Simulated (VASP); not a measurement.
# Sr2SO in VASP: further runs

The runs below take Sr2SO through single point, relaxation of cell and atoms, with LDA, PBE, revPBE.

Program: VASP 6.6.1. These are calculated values, not measurements. Logs are shortened: lines on timing, memory, paths and dates and some standing lists are left out, and cuts for length are marked.

### 1 The cell of the first run

Symmetry: P4/mmm, No. 123, tetragonal system. Conventional cell: a = 4.043 Å, b = 4.043 Å, c = 5.718 Å, α = 90.00°, β = 90.00°, γ = 90.00°. Within 3.8 Å of Sr (site symmetry 4/mmm) lie 2 S at 2.86 Å and 4 O at 2.86 Å. Sr (site symmetry 4/mmm) has 2 O at 2.86 Å and 4 S at 2.86 Å within 3.8 Å. S (site symmetry 4/mmm) has 6 Sr at 2.86 Å within 3.8 Å. Within 3.8 Å of O (site symmetry 4/mmm) lie 6 Sr at 2.86 Å.

### 2 Single point, LDA

File INCAR:

```
ALGO = Normal
EDIFF = 1E-6
ENCUT = 600
GGA = CA
GGA_COMPAT = False
ISIF = 2
ISMEAR = 0
LASPH = True
LCHARG = False
LREAL = False
LWAVE = False
NBANDS = 24
NELM = 120
PREC = Accurate
SIGMA = 0.1
```

File KPOINTS:

```
k-points
0
Gamma
  4 4 4
```

File POSCAR:

```
Sr2SO
1.0
    4.0432370000      0.0000000000      0.0000000000
    0.0000000000      4.0432370000      0.0000000000
    0.0000000000      0.0000000000      5.7180000000
Sr S O
2 1 1
Direct
    0.0000000000      0.0000000000      0.0000000000
    0.5000000000      0.5000000000      0.5000000000
    0.0000000000      0.0000000000      0.5000000000
    0.5000000000      0.5000000000      0.0000000000
```

Potentials or basis: VASP PAW LDA potentials, release 64 (Sr_sv, S, O).

The run is started by

```bash
$ cat potpaw_LDA.64/Sr_sv/POTCAR potpaw_LDA.64/S/POTCAR potpaw_LDA.64/O/POTCAR > POTCAR
$ mpirun -np 1 vasp_std > vasp.out
```

OUTCAR:

```text
EDIFF = 1E-6
   ENCUT = 600
   GGA = CA
   ISIF = 2
   ISMEAR = 0
   LASPH = True
   LREAL = False
   NELM = 120
   PREC = Accurate

 ion  position               nearest neighbor table
   1  0.000  0.000  0.000-   3 2.86   3 2.86   4 2.86   4 2.86   4 2.86   4 2.86   2 4.04   2 4.04
                             2 4.04   2 4.04   2 4.04   2 4.04   2 4.04   2 4.04
   2  0.500  0.500  0.500-   4 2.86   4 2.86   3 2.86   3 2.86   3 2.86   3 2.86   1 4.04   1 4.04
                             1 4.04   1 4.04   1 4.04   1 4.04   1 4.04   1 4.04
   3  0.000  0.000  0.500-   1 2.86   1 2.86   2 2.86   2 2.86   2 2.86   2 2.86
   4  0.500  0.500  0.000-   2 2.86   2 2.86   1 2.86   1 2.86   1 2.86   1 2.86

  LATTYP: Found a simple tetragonal cell.
 ALAT       =     4.0432370000
 C/A-ratio  =     1.4142134137

  Lattice vectors:

 A1 = (   4.0432370000,   0.0000000000,   0.0000000000)
 A2 = (   0.0000000000,   4.0432370000,   0.0000000000)
 A3 = (   0.0000000000,   0.0000000000,   5.7180000000)

Analysis of symmetry for initial positions (statically):
=====================================================================
 Subroutine PRICEL returns:
 Original cell was already a primitive cell.

 Routine SETGRP: Setting up the symmetry group for a
 simple tetragonal supercell.

 Subroutine GETGRP returns: Found 16 space group operations
 (whereof 16 operations were pure point group operations)
 out of a pool of 16 trial point group operations.

The static configuration has the point symmetry D_4h.

Analysis of symmetry for dynamics (positions and initial velocities):
=====================================================================
 Subroutine PRICEL returns:
 Original cell was already a primitive cell.

 Routine SETGRP: Setting up the symmetry group for a
 simple tetragonal supercell.

 Subroutine GETGRP returns: Found 16 space group operations
 (whereof 16 operations were pure point group operations)
 out of a pool of 16 trial point group operations.

The dynamic configuration has the point symmetry D_4h.

 Subroutine INISYM returns: Found 16 space group operations
 (whereof 16 operations are pure point group operations),
 and found     1 'primitive' translations

----------------------------------------------------------------------------------------

                                     Primitive cell

  volume of cell :      93.4765

  direct lattice vectors                    reciprocal lattice vectors
     4.043237000  0.000000000  0.000000000     0.247326585  0.000000000  0.000000000
     0.000000000  4.043237000  0.000000000     0.000000000  0.247326585  0.000000000
     0.000000000  0.000000000  5.718000000     0.000000000  0.000000000  0.174886324

  length of vectors
     4.043237000  4.043237000  5.718000000     0.247326585  0.247326585  0.174886324

  position of ions in fractional coordinates (direct lattice)
     0.000000000  0.000000000  0.000000000
     0.500000000  0.500000000  0.500000000
     0.000000000  0.000000000  0.500000000
     0.500000000  0.500000000  0.000000000

  ion indices of the primitive-cell ions
   primitive index   ion index
                 1           1
                 2           2
                 3           3
                 4           4

----------------------------------------------------------------------------------------

 KPOINTS: k-points

Automatic generation of k-mesh.
 Grid dimensions read from file:
 generate k-points for:    4    4    4

 Generating k-lattice:

  Cartesian coordinates                     Fractional coordinates (reciprocal lattice)
     0.061831646  0.000000000  0.000000000     0.250000000  0.000000000  0.000000000
     0.000000000  0.061831646  0.000000000     0.000000000  0.250000000  0.000000000
     0.000000000  0.000000000  0.043721581     0.000000000  0.000000000  0.250000000

  Length of vectors
     0.061831646  0.061831646  0.043721581

  Shift w.r.t. Gamma in fractional coordinates (k-lattice)
     0.000000000  0.000000000  0.000000000

 Subroutine IBZKPT returns following result:
 ===========================================

 Found     18 irreducible k-points:

 Following reciprocal coordinates:
            Coordinates               Weight
  0.000000  0.000000  0.000000      1.000000
  0.250000  0.000000  0.000000      4.000000
  0.500000  0.000000  0.000000      2.000000
  0.250000  0.250000  0.000000      4.000000
  0.500000  0.250000  0.000000      4.000000
  0.500000  0.500000  0.000000      1.000000
[... 10 lines left out ...]
  0.500000  0.250000  0.500000      4.000000
  0.500000  0.500000  0.500000      1.000000
   k-points           NKPTS =     18   k-points in BZ     NKDIM =     18   number of bands    NBANDS=     24
   number of dos      NEDOS =    301   number of ions     NIONS =      4
   total plane-waves  NPLWV =  49152
   dimension x,y,z NGX =    32 NGY =   32 NGZ =   48
   dimension x,y,z NGXF=    64 NGYF=   64 NGZF=   96
   ions per type =               2   1   1
   NGX,Y,Z   is equivalent  to a cutoff of  13.16, 13.16, 13.96 a.u.
   NGXF,Y,Z  is equivalent  to a cutoff of  26.31, 26.31, 27.91 a.u.
 SYSTEM =  unknown system
   PREC   = accura    normal or accurate (medium, high low for compatibility)
   ISTART =      0    job   : 0-new  1-cont  2-samecut
   ICHARG =      2    charge: 1-file 2-atom 10-const
   ISPIN  =      1    spin polarized calculation?
   LNONCOLLINEAR =      F non collinear calculations
   LSORBIT =      F    spin-orbit coupling
   LASPH  =      T    aspherical Exc in radial PAW
   ENCUT  =  600.0 eV  44.10 Ry    6.64 a.u.   8.08  8.08 11.42*2*pi/ulx,y,z
   NELM   =    120;   NELMIN=  2; NELMDL= -5     # of ELM steps
   EDIFF  = 0.1E-05   stopping-criterion for ELM
   LREAL  =      F    real-space projection
   EDIFFG = 0.1E-04   stopping-criterion for IOM
   NSW    =      0    number of steps for IOM
   IBRION =     -1    ionic relax: 0-MD 1-quasi-New 2-CG
   NFREE  =      0    steps in history (QN), initial steepest desc. (CG)
   ISIF   =      2    stress and relaxation
   ISYM   =      2    0-nonsym 1-usesym 2-fastsym
   POTIM  = 0.5000    time-step for ionic-motion
   TEBEG  =    0.0;   TEEND  =   0.0 temperature during run
   PSTRESS=    0.0 pullay stress
   NELECT =      32.0000    total number of electrons
   NUPDOWN=      -1.0000    fix difference up-down
   EMIN   =  10.00;   EMAX   =-10.00  energy-range for DOS
   EFERMI =   0.00;   METHOD = LEGACY
   ISMEAR =     0;   SIGMA  =   0.10  broadening in eV -4-tet -1-fermi 0-gaus
   EFERMI_NEDOS =   21; number of points for ismear=-14 and -15
   IALGO  =     38    algorithm
   IMIX   =      4    mixing-type and parameters
     AMIX     =   0.40;   BMIX     =  1.00
     AMIX_MAG =   1.60;   BMIX_MAG =  1.00
  volume/ion in A,a.u.               =      23.37       157.70
  Fermi-wavevector in a.u.,A,eV,Ry     =   1.145225  2.164161 17.844574  1.311539
  Thomas-Fermi vector in A             =   2.281914
   LORBIT       =      0    0 simple, 1 ext, 2 COOP (PROOUT), +10 PAW based schemes
   GGA     = CA    functional components
   LHFCALC =     F    Hartree Fock is set to
   AEXX    =    0.0000 exact exchange contribution
   IVDW    =     0    specifies the selected vdW correction
   LEPSILON=     F    determine dielectric tensor
   LRPA    =     F    only Hartree local field effects (RPA)
 non-spin polarized calculation
 Gauss-broadening in eV      SIGMA  =   0.10
  energy-cutoff  :      600.00
  volume of cell :       93.48
 maximum number of plane-waves:      3176
   NGX = 17   NGY = 17   NGZ = 23

 number of electron      32.0000001 magnetization

 Free energy of the ion-electron system (eV)
  ---------------------------------------------------
  ext. energy  EPLUGINS =         0.00000000
  ---------------------------------------------------
  free energy    TOTEN  =       -23.31981486 eV

  energy without entropy =      -23.31981486  energy(sigma->0) =      -23.31981486

 E-fermi :   1.9504     XC(G=0):  -9.5519

 val. band max:        1.5218582232   @ k =   0.0000   0.0000   0.0000
 cond. band min:       3.6317789480   @ k =   0.0000   0.0000   0.0000
 fundamental gap:      2.1099207248
 Fermi energy:         1.9504155142

 k-point     1 :       0.0000    0.0000    0.0000
  band No.  band energies     occupation
      1     -31.7059      2.00000
      2     -31.6328      2.00000
      3     -14.1277      2.00000
      4     -13.8654      2.00000
      5     -13.8654      2.00000
      6     -13.6632      2.00000
[... 16 lines left out ...]
     23       6.9415      0.00000
     24       8.3806      0.00000

 k-point     2 :       0.2500    0.0000    0.0000
  band No.  band energies     occupation
      1     -31.6958      2.00000
      2     -31.6301      2.00000
      3     -14.0982      2.00000
      4     -14.0714      2.00000
      5     -13.9942      2.00000
      6     -13.8261      2.00000
[... 16 lines left out ...]
     23       8.2151      0.00000
     24       8.5316      0.00000

 k-point     3 :       0.5000    0.0000    0.0000
  band No.  band energies     occupation
      1     -31.6851      2.00000
      2     -31.6279      2.00000
      3     -14.2960      2.00000
      4     -14.2372      2.00000
      5     -13.9991      2.00000
      6     -13.7792      2.00000
[... 16 lines left out ...]
     23       8.0861      0.00000
     24       8.4976      0.00000
[... 352 lines left out ...]
 k-point    17 :       0.5000    0.2500    0.5000
  band No.  band energies     occupation
      1     -31.6795      2.00000
      2     -31.6212      2.00000
      3     -14.3711      2.00000
      4     -14.2577      2.00000
      5     -13.9222      2.00000
      6     -13.8731      2.00000
[... 16 lines left out ...]
     23       9.0733      0.00000
     24       9.4054      0.00000

 k-point    18 :       0.5000    0.5000    0.5000
  band No.  band energies     occupation
      1     -31.6742      2.00000
      2     -31.6147      2.00000
      3     -14.0798      2.00000
      4     -14.0595      2.00000
      5     -14.0595      2.00000
      6     -13.9308      2.00000
[... 16 lines left out ...]
     23       9.0754      0.00000
     24      10.0196      0.00000

------------------------ aborting loop because EDIFF is reached ----------------------------------------

  FORCE on cell =-STRESS in cart. coord.  units (eV):
  Direction    XX          YY          ZZ          XY          YZ          ZX
  --------------------------------------------------------------------------------------
  -------------------------------------------------------------------------------------
  Total       -2.6417977     -2.6417977     -2.5967399      0.0000000     -0.0000000     -0.0000000
  in kB      -45.2801231    -45.2801231    -44.5078370      0.0000000     -0.0000000     -0.0000000
  external PRESSURE =     -45.0226944 kB  Pullay stress =       0.0000000 kB

 VOLUME and BASIS-vectors are now :
 -----------------------------------------------------------------------------
  energy-cutoff  :      600.00
  volume of cell :       93.48
      direct lattice vectors                 reciprocal lattice vectors
     4.043237000  0.000000000  0.000000000     0.247326585  0.000000000  0.000000000
     0.000000000  4.043237000  0.000000000     0.000000000  0.247326585  0.000000000
     0.000000000  0.000000000  5.718000000     0.000000000  0.000000000  0.174886324

 POSITION                                       TOTAL-FORCE (eV/Angst)
 -----------------------------------------------------------------------------------
      0.00000      0.00000      0.00000         0.000000      0.000000      0.000000
      2.02162      2.02162      2.85900         0.000000      0.000000      0.000000
      0.00000      0.00000      2.85900         0.000000      0.000000      0.000000
      2.02162      2.02162      0.00000         0.000000      0.000000      0.000000
 -----------------------------------------------------------------------------------
    total drift:                                0.000000     -0.000000     -0.000000

  FREE ENERGIE OF THE ION-ELECTRON SYSTEM (eV)
  ---------------------------------------------------
  free  energy   TOTEN  =       -23.3198148612 eV

  energy  without entropy=      -23.3198148611  energy(sigma->0) =      -23.31981486
```

It used 43 s of CPU time on 1 thread of Intel Xeon 8481C, on a shared host.

What came out:

```
Free energy            : -23.3198 eV
Pressure               : -4.5 GPa
Band gap on the k mesh : 2.11 eV
```

Stress tensor (GPa, compression positive):
```
-4.53  0.00  0.00
 0.00 -4.53  0.00
 0.00  0.00 -4.45
```

Caveat: the cell stands under tension. A k mesh can miss the band edges.

### 3 Single point, PBE

File INCAR:

```
SYSTEM = Sr2SO
  ALGO = Normal
  EDIFF = 1E-6
  ENCUT = 600
  GGA = PE
  GGA_COMPAT = .False.
  ISIF = 2
  ISMEAR = 0
  LASPH = .True.
  LCHARG = .False.
  LREAL = .False.
  LWAVE = .False.
  NBANDS = 24
  NELECT = 30.0
  NELM = 120
  PREC = Accurate
  SIGMA = 0.01
```

File KPOINTS:

```
k-points
0
Gamma
  4 4 4
  0 0 0
```

POSCAR is that of step 2.

Potentials or basis: VASP PAW PBE potentials, release 64 (Sr_sv, S, O).

The run is started by

```bash
$ cat potpaw_PBE.64/Sr_sv/POTCAR potpaw_PBE.64/S/POTCAR potpaw_PBE.64/O/POTCAR > POTCAR
$ mpirun -np 1 vasp_std > vasp.out
```

Run time: 85 s. Hardware: 1 thread of Intel Xeon (Emerald Rapids), shared host; peak memory 0.24 GiB.

It converged, with:

- Free energy: -22.9770 eV

Levels at points of the mesh, in eV from the Fermi level:
```tsv
k point	band 11	band 12	band 13	band 14	band 15	band 16	band 17	band 18	band 19	band 20
(0.00, 0.00, 0.00)	-0.25	0.14	0.14	0.40	0.55	0.55	4.52	5.20	6.85	6.85
(0.50, 0.00, 0.00)	-1.33	-0.55	-0.44	-0.19	-0.01	-0.01	6.40	7.30	7.87	8.02
(0.50, 0.50, 0.00)	-0.27	-0.27	0.12	0.19	0.19	0.33	4.76	4.76	7.62	8.32
(0.00, 0.00, 0.50)	-0.97	-0.38	0.13	0.13	0.43	0.43	4.83	6.45	6.53	7.25
(0.50, 0.00, 0.50)	-1.54	-1.23	-0.51	-0.32	-0.26	-0.22	7.39	7.60	7.88	8.55
(0.50, 0.50, 0.50)	-0.68	-0.27	-0.19	-0.19	-0.08	-0.08	6.26	6.26	7.83	7.83
```

Caveat: the k points lie up to 0.39 Å⁻¹ apart, too coarse for converged energies and pressures of a metal; the cell carries a net charge on a neutralising background, which shifts energy and pressure; the cell is charged against a uniform background, so pressure and absolute levels hang on convention; semilocal functionals underestimate gaps, and a narrow one can read as zero.

### 4 Single point, revPBE

File INCAR:

```
SYSTEM = Sr2SO
ALGO     = Normal         ! electronic algorithm
EDIFF    = 1E-6           ! SCF threshold, eV
ENCUT    = 600            ! plane-wave cutoff, eV
GGA      = RE             ! functional
GGA_COMPAT= .False.      
ISIF     = 2              ! what is computed and relaxed
ISMEAR   = 1              ! smearing method
LASPH    = .True.         ! aspherical terms in the spheres
LCHARG   = .True.         ! write CHGCAR
LELF     = .True.         ! ELF
LREAL    = .False.        ! projectors in reciprocal space
LVHAR    = .True.       
LWAVE    = .False.        ! write WAVECAR
NBANDS   = 24             ! bands
NELM     = 120            ! most SCF steps
PREC     = Accurate       ! precision mode
SIGMA    = 0.24           ! smearing width, eV
```

File KPOINTS:

```
k-points
0
Gamma
  1 1 1
  0 0 0
```

POSCAR, as its differences from that of step 3:

```diff
@@ -8,3 +8,3 @@
 Direct
-    0.0000000000      0.0000000000      0.0000000000
+    0.0000000000      0.0123663293      0.0000000000
     0.5000000000      0.5000000000      0.5000000000
```

The run is started by

```bash
$ cat potpaw_PBE.64/Sr_sv/POTCAR potpaw_PBE.64/S/POTCAR potpaw_PBE.64/O/POTCAR > POTCAR
$ mpirun -np 1 vasp_gam > vasp.out
```

Run time: 9.6 s. Hardware: 1 thread of Intel Xeon (Emerald Rapids), shared host; peak memory 0.2 GiB.

Results (log left out):

* Free energy: -11.5046 eV
* Pressure: 22.5 GPa
* Largest force: 1.014 eV/Å

Forces on the atoms (eV/Å):
```
Sr   0.000  1.014  0.000
Sr   0.000  0.028  0.000
S    0.000 -0.118  0.000
O    0.000 -0.925  0.000
```

Stress tensor (GPa, compression positive):
```
23.78  0.00  0.00
 0.00 23.92  0.00
 0.00  0.00 19.68
```

Levels at points of the mesh, in eV from the Fermi level:
| k point | band 14 | band 15 | band 16 | band 17 | band 18 | band 19 |
| --- | --- | --- | --- | --- | --- | --- |
| (0.00, 0.00, 0.00) | -0.32 | -0.19 | -0.18 | 0.77 | 1.71 | 2.77 |

Caveat: the k points lie up to 1.55 Å⁻¹ apart, too coarse for converged energies, forces and pressures; the PAW data sets were made with another functional, which shifts forces and pressure a little.

(Part 1 of 2 ends here.)
